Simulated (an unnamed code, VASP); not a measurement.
One calculation of Sb, two programs

```
Sb
1.0
    -3.05777    3.05975    1.63358
     3.05975   -3.05777    1.63358
     3.09370    3.09370   -1.62995
Sb
2
Direct
  0.99997 0.00003 0.00000
  0.75003 0.24997 0.50000
```

Alike in both runs: task single point; functional LDA; k mesh 13 × 13 × 9; occupations fermi-dirac, width 0.1 eV; no spin polarisation.

|  | VASP | unnamed code |
| --- | --- | --- |
| version | VASP 6.6.1 | unnamed code |
| potentials or method | VASP PAW LDA potentials, release 64 (Sb), cutoff 520 eV | plane waves (420 eV) with PAW, scalar-relativistic |
| valence electrons in the cell | 10 | 30 |

The unnamed code gave:

| Property | Result |
| --- | --- |
| pressure (GPa) | -5.8 |
| traceless stress, the component that is largest in VASP (GPa) | -0.43 |

Task: Which values does VASP return?

Result: Pressure (GPa): -5.7; traceless stress, the component that is largest in VASP (GPa): -0.44.

LDA's correlation is that of Perdew and Zunger in VASP and of Perdew and Wang (1992) in the unnamed code. VASP's potentials hold 10 valence electrons a cell and the unnamed code's 30, so a difference there can come from the potentials and not from the codes.

Neither program's run includes spin-orbit coupling.

Run times:

- unnamed code: 12 s of wall time on 2 threads of an Arm Neoverse V1.

Each run was timed once on a shared host, so it is rough. A time includes anything else that the run computed. The unnamed code was a development build. These times show the scale of the cost.
